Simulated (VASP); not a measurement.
# Hf4Si4O17 (a cell with a defect) in VASP: further runs, part 2 of 2

VASP 6.6.1. The steps go on from the part before.

## Step 3: Single point, LDA

Input file INCAR:

```
  PREC = Accurate
  ENCUT = 520
  EDIFF = 1E-6
  ISMEAR = -1
  SIGMA = 0.01
  LREAL = False
  LASPH = True
  NELM = 120
  ALGO = Normal
  ISIF = 2
  LWAVE = False
  LCHARG = False
  GGA = CA
  NELECT = 160.0
  NBANDS = 97
  GGA_COMPAT = False
```

Input file KPOINTS:

```
Automatic mesh
0
Gamma
  1 1 1
  0.25 0.25 0.25
```

Input file POSCAR:

```
Hf4Si4O17
1.0
    6.6465279248      0.0000000000      0.0000000000
    0.0000000000      6.6465279248      0.0000000000
    0.0000000000      0.0000000000      6.0147349639
Hf Si O
4 4 17
Direct
    0.0037510385     -0.0134980916      0.0039553755
    0.5041451844      0.4766841392      0.4816115643
   -0.0201981952      0.4798512499      0.2463885734
    0.4994987893     -0.0047832624      0.7523827534
    0.0058202425      0.4940373813      0.7468760129
    0.5234359828      0.0458880745      0.2623244928
    0.0109703325     -0.0145833316      0.5010436400
    0.5097598775      0.5124254397     -0.0045974141
    0.0162710359      0.8039755178      0.3164511541
    0.5321433139      0.3216099162      0.8242422569
    0.1827867156      0.4945247181      0.5623491702
    0.6959605972     -0.0262572488      0.0526477098
    0.3348816435      0.0224875576      0.0688947764
    0.8200922650      0.5082250306      0.5689367396
    0.0300606831      0.1685245549      0.3201868240
    0.4831481611      0.6808521437      0.7994341483
    0.3210087247      0.4953443419      0.1735619855
    0.8189033810      0.0018043221      0.6690898828
    0.0130704933      0.6707086454      0.9339534403
    0.3990961439      0.1731366575      0.4825268493
   -0.0030521683      0.3068303943      0.9263402844
    0.5186461681      0.8395935372      0.4289087173
    0.1743081245     -0.0393352427      0.7028070205
    0.6926606665      0.5852141203      0.1579469409
    0.6654848353      0.2609475089      0.2838010312
```

Potentials or basis: VASP PAW LDA potentials, release 64 (Hf_pv, Si, O).

The run is started by

```
cat potpaw_LDA.64/Hf_pv/POTCAR potpaw_LDA.64/Si/POTCAR potpaw_LDA.64/O/POTCAR > POTCAR
mpirun -np 1 vasp_std > vasp.out
```

OUTCAR:

```text
PREC = Accurate
   ENCUT = 520
   EDIFF = 1E-6
   ISMEAR = -1
   LREAL = False
   LASPH = True
   NELM = 120
   ISIF = 2
   GGA = CA
   NELECT = 160.0

 ion  position               nearest neighbor table
   1  0.004  0.987  0.004-  12 2.07  19 2.14  23 2.14  21 2.18   9 2.24  13 2.25  15 2.26  18 2.36
                             7 2.99   7 3.03   3 3.59   4 3.63   3 3.67   4 3.68
   2  0.504  0.477  0.482-  20 2.13  25 2.15  14 2.17  11 2.19  17 2.22  10 2.31  16 2.35  24 2.42
                            22 2.43   8 2.93   8 3.10   6 3.16   3 3.46   4 3.59   3 3.76   4 3.81
   3  0.980  0.480  0.246-  24 2.10  15 2.14   9 2.21  14 2.22  21 2.25  19 2.28  17 2.31  11 2.33
                            25 2.56   5 3.01   5 3.02   2 3.46   8 3.48   1 3.59   1 3.67   2 3.76
   4  0.499  0.995  0.752-  16 2.11  20 2.12  18 2.18  23 2.19  13 2.20  22 2.21  10 2.22  12 2.23
                             6 2.97   6 3.09   2 3.59   1 3.63   1 3.68   2 3.81
   5  0.006  0.494  0.747-  11 1.62  19 1.63  14 1.64  21 1.65   3 3.01   3 3.02
   6  0.523  0.046  0.262-  22 1.70  13 1.72  25 1.72  12 1.77  20 1.78   4 2.97   4 3.09   2 3.16

   7  0.011  0.985  0.501-  18 1.63  23 1.64  15 1.64   9 1.64   1 2.99   1 3.03
   8  0.510  0.512  0.995-  24 1.63  16 1.64  10 1.64  17 1.65   2 2.93   2 3.10   3 3.48
   9  0.016  0.804  0.316-   7 1.64   3 2.21   1 2.24
  10  0.532  0.322  0.824-   8 1.64   4 2.22   2 2.31
  11  0.183  0.495  0.562-   5 1.62   2 2.19   3 2.33
  12  0.696  0.974  0.053-   6 1.77   1 2.07   4 2.23
  13  0.335  0.022  0.069-   6 1.72   4 2.20   1 2.25
  14  0.820  0.508  0.569-   5 1.64   2 2.17   3 2.22
[... 9 lines left out ...]
  24  0.693  0.585  0.158-   8 1.63   3 2.10   2 2.42
  25  0.665  0.261  0.284-   6 1.72   2 2.15   3 2.56

  LATTYP: Found a simple tetragonal cell.
 ALAT       =     6.6465279248
 C/A-ratio  =     0.9049439094

  Lattice vectors:

 A1 = (   6.6465279248,   0.0000000000,   0.0000000000)
 A2 = (   0.0000000000,   6.6465279248,   0.0000000000)
 A3 = (   0.0000000000,   0.0000000000,   6.0147349639)

Analysis of symmetry for initial positions (statically):
=====================================================================
 Subroutine PRICEL returns:
 Original cell was already a primitive cell.

 Routine SETGRP: Setting up the symmetry group for a
 simple tetragonal supercell.
[... 173 lines left out ...]
   LEPSILON=     F    determine dielectric tensor
   LRPA    =     F    only Hartree local field effects (RPA)
 non-spin polarized calculation
  energy-cutoff  :      520.00
  volume of cell :      265.71
 maximum number of plane-waves:      7149
 NGX is ok and might be reduce to    50
   NGX = 25   NGY = 25   NGZ = 23

 number of electron     160.0000004 magnetization

 Free energy of the ion-electron system (eV)
  ---------------------------------------------------
  ext. energy  EPLUGINS =         0.00000000
  ---------------------------------------------------
  free energy    TOTEN  =      -230.94906919 eV

  energy without entropy =     -230.94906919  energy(sigma->0) =     -230.94906919

 E-fermi :   4.6399     XC(G=0): -11.7456

 val. band max:        4.3334552013   @ k =  -0.2500  -0.2500   0.2500
 cond. band min:       8.2514013650   @ k =  -0.2500  -0.2500   0.2500
 fundamental gap:      3.9179461637
 Fermi energy:         4.6399282647

 k-point     1 :       0.2500    0.2500    0.2500
  band No.  band energies     occupation
      1     -26.6354      2.00000
      2     -26.5634      2.00000
      3     -26.5313      2.00000
      4     -26.2697      2.00000
      5     -26.2468      2.00000
      6     -26.1660      2.00000
[... 369 lines left out ...]
     91       9.9476      0.00000
     92      10.0960      0.00000
 [bands above 92 left out]

------------------------ aborting loop because EDIFF is reached ----------------------------------------

  FORCE on cell =-STRESS in cart. coord.  units (eV):
  Direction    XX          YY          ZZ          XY          YZ          ZX
  --------------------------------------------------------------------------------------
  -------------------------------------------------------------------------------------
  Total       -0.5386412      1.0693411     -2.1980893     -2.0655529     -2.3846302     -2.9866189
  in kB       -3.2479100      6.4479353    -13.2540850    -12.4549144    -14.3788931    -18.0087771
  external PRESSURE =      -3.3513532 kB  Pullay stress =       0.0000000 kB

 VOLUME and BASIS-vectors are now :
 -----------------------------------------------------------------------------
  energy-cutoff  :      520.00
  volume of cell :      265.71
      direct lattice vectors                 reciprocal lattice vectors
     6.646527925  0.000000000  0.000000000     0.150454495  0.000000000  0.000000000
     0.000000000  6.646527925  0.000000000     0.000000000  0.150454495  0.000000000
     0.000000000  0.000000000  6.014734964     0.000000000  0.000000000  0.166258365

 POSITION                                       TOTAL-FORCE (eV/Angst)
 -----------------------------------------------------------------------------------
      0.02493      6.55681      0.02379         0.000621     -0.109201     -0.035387
      3.35082      3.16829      2.89677         0.039340     -0.264276     -0.080739
      6.51228      3.18934      1.48196        -0.159271      0.138898     -0.007481
      3.31993      6.61474      4.52538        -0.110011     -0.083869     -0.048667
      0.03868      3.28363      4.49226        -0.042159      0.049827      0.016814
      3.47903      0.30500      1.57781        -0.028305     -0.003575     -0.022973
[... 17 lines left out ...]
      4.60379      3.88964      0.95001         0.061156     -0.332694      0.163452
      4.42316      1.73439      1.70699        -0.185808      0.222959      0.176118
 -----------------------------------------------------------------------------------
    total drift:                                0.000409      0.001304     -0.000583

  FREE ENERGIE OF THE ION-ELECTRON SYSTEM (eV)
  ---------------------------------------------------
  free  energy   TOTEN  =      -230.9490691858 eV

  energy  without entropy=     -230.9490691858  energy(sigma->0) =     -230.94906919
```

OSZICAR:

```text
N       E                     dE             d eps       ncg     rms          rms(c)
DAV:   1     0.104338499192E+04    0.10434E+04   -0.89498E+04   776   0.162E+03
DAV:   2    -0.195288881543E+03   -0.12387E+04   -0.11971E+04   956   0.399E+02
DAV:   3    -0.267414774215E+03   -0.72126E+02   -0.71723E+02   912   0.937E+01
DAV:   4    -0.268662837874E+03   -0.12481E+01   -0.12435E+01   928   0.130E+01
DAV:   5    -0.268691080155E+03   -0.28242E-01   -0.28204E-01   912   0.178E+00    0.999E+01
DAV:   6    -0.231607959387E+03    0.37083E+02   -0.17658E+02   912   0.410E+01    0.841E+01
DAV:   7    -0.231241773715E+03    0.36619E+00   -0.10678E+01   912   0.110E+01    0.573E+01
DAV:   8    -0.231032672795E+03    0.20910E+00   -0.12313E+00   904   0.467E+00    0.136E+01
DAV:   9    -0.230951532337E+03    0.81140E-01   -0.43790E-01   880   0.246E+00    0.291E+00
DAV:  10    -0.230949359913E+03    0.21724E-02   -0.26631E-02   912   0.640E-01    0.111E+00
DAV:  11    -0.230949065713E+03    0.29420E-03   -0.32841E-03   912   0.253E-01    0.510E-01
DAV:  12    -0.230949072787E+03   -0.70744E-05   -0.41305E-04   944   0.875E-02    0.884E-02
DAV:  13    -0.230949070837E+03    0.19500E-05   -0.13650E-04   888   0.458E-02    0.437E-02
DAV:  14    -0.230949069475E+03    0.13626E-05   -0.19959E-05  1024   0.222E-02    0.155E-02
DAV:  15    -0.230949069186E+03    0.28873E-06   -0.39316E-06   792   0.714E-03
   1 F= -.23094907E+03 E0= -.23094907E+03  d E =-.853956E-14
```

It took 2.7 min on 1 thread of Intel Xeon 8481C, shared host; peak memory 0.31 GiB.

Results:

- Free energy: -230.9491 eV
- Largest force: 0.449 eV/Å

Forces on the atoms (eV/Å):
```
Hf   0.001 -0.109 -0.035
Hf   0.039 -0.264 -0.081
Hf  -0.159  0.139 -0.007
Hf  -0.110 -0.084 -0.049
Si  -0.042  0.050  0.017
Si  -0.028 -0.004 -0.023
Si   0.051 -0.017 -0.006
Si   0.020  0.037  0.011
O   -0.115 -0.004 -0.202
O   -0.110 -0.043 -0.194
O    0.053 -0.051 -0.192
O    0.137  0.120 -0.230
O    0.051 -0.055 -0.218
O   -0.018 -0.119 -0.256
O   -0.124  0.030 -0.218
O    0.062  0.112 -0.108
O    0.121 -0.044  0.239
O   -0.045 -0.014  0.178
O   -0.055  0.038  0.193
O    0.432  0.062  0.105
O   -0.012  0.019  0.242
O    0.014  0.178  0.264
O   -0.037  0.131  0.233
O    0.061 -0.333  0.163
O   -0.186  0.223  0.176
```

Caveat: the cell carries a net charge on a neutralising background, which shifts energy and pressure; the cell is charged against a uniform background, so pressure and absolute levels hang on convention; spin-orbit coupling is left out, which moves the levels of the heavy elements.

## Step 4: Single point, PBE

Input file INCAR:

```
PREC     = Accurate       # precision mode
ENCUT    = 520            # plane-wave cutoff, eV
EDIFF    = 1E-6           # SCF threshold, eV
ISMEAR   = -1             # smearing method
SIGMA    = 0.01           # smearing width, eV
LREAL    = F              # projectors in reciprocal space
LASPH    = T              # aspherical terms in the spheres
NELM     = 120            # most SCF steps
ALGO     = Normal         # electronic algorithm
ISIF     = 2              # what is computed and relaxed
LWAVE    = F              # write WAVECAR
LCHARG   = F              # write CHGCAR
GGA      = PE             # functional
NBANDS   = 97             # bands
GGA_COMPAT= F
```

Input file KPOINTS:

```
Automatic mesh
0
Gamma
  1 1 1
```

Input file POSCAR:

```
Hf4Si4O17
1.0
    6.6465279248      0.0000000000      0.0000000000
    0.0000000000      6.6465279248      0.0000000000
    0.0000000000      0.0000000000      6.0147349639
Hf Si O
4 4 17
Direct
   -0.0188262674     -0.0079390418     -0.0146954042
    0.4917082550      0.5061261978      0.4948817056
   -0.0091602519      0.5051516476      0.2467058553
    0.4844930441      0.0004461017      0.7449083033
   -0.0041067929      0.4993062275      0.7456668740
    0.4822624796      0.0026021075      0.2432969462
   -0.0066498164     -0.0056013098      0.4997754952
    0.4910688022      0.5046098603     -0.0054993400
   -0.0073561471      0.8201589983      0.3083460154
    0.4897052683      0.3185758274      0.8144328601
    0.1815010965      0.5292213196      0.5711296154
    0.6613973356     -0.0049219685      0.0544881974
    0.2977913535      0.0008588296      0.0636221512
    0.8127398516      0.4968843117      0.5618962724
    0.0893785876      0.2076203067      0.3809109101
    0.4988965404      0.6859625144      0.8106854548
    0.3059883028      0.5110220239      0.1743217729
    0.8068394264      0.0007253362      0.6763373708
   -0.0223319306      0.6782939836      0.9320879750
    0.4815570074      0.1871308686      0.4260667807
    0.0051297887      0.3119254165      0.9214928145
    0.4921531833      0.8205868026      0.4261650244
    0.1723131029     -0.0303664648      0.6866308735
    0.6726342503      0.5083738122      0.1781478219
    0.8819786197      0.1723467719      0.2772805049
```

Potentials or basis: VASP PAW PBE potentials, release 64 (Hf_pv, Si, O).

The run is started by

```
cat potpaw_PBE.64/Hf_pv/POTCAR potpaw_PBE.64/Si/POTCAR potpaw_PBE.64/O/POTCAR > POTCAR
mpirun -np 1 vasp_gam > vasp.out
```

Run time: 56 s. Hardware: 1 thread of Intel Xeon 8481C, shared host; peak memory 0.32 GiB.

It converged, with:

| Property | Result |
| --- | --- |
| Free energy | -216.6781 eV |
| Pressure | 2.7 GPa |
| Largest force | 0.694 eV/Å |

Forces in eV/Å, atoms in the order of the input:
```
Hf  -0.009 -0.023  0.030
Hf  -0.053 -0.012  0.037
Hf   0.224 -0.102  0.045
Hf  -0.091  0.058  0.050
Si  -0.022  0.019 -0.017
Si   0.036 -0.040 -0.043
Si  -0.026 -0.097  0.049
Si   0.024  0.011 -0.010
O    0.104 -0.224  0.472
O   -0.022 -0.246  0.510
O    0.320  0.128  0.514
O    0.205 -0.141  0.372
O   -0.245  0.055  0.549
O   -0.238 -0.077  0.417
O    0.373  0.233  0.239
O    0.036  0.280  0.498
O   -0.320  0.042 -0.530
O   -0.176  0.149 -0.445
O   -0.045  0.181 -0.370
O   -0.055  0.312 -0.617
O    0.052 -0.248 -0.473
O    0.017 -0.258 -0.508
O    0.183 -0.129 -0.386
O    0.314  0.035 -0.487
O   -0.589  0.094  0.102
```

Stress tensor (GPa, compression positive):
```
0.05 0.60 1.87
0.60 2.33 0.27
1.87 0.27 5.78
```

Levels at points of the mesh, in eV from the Fermi level:
```csv
k point,band 76,band 77,band 78,band 79,band 80,band 81,band 82,band 83
"(0.00, 0.00, 0.00)",-0.86,-0.66,-0.49,-0.30,3.64,5.15,5.40,5.45
```

Caveat: the k points lie up to 1.04 Å⁻¹ apart, too coarse for converged energies, forces and pressures; spin-orbit coupling is left out, which moves the levels of the heavy elements.
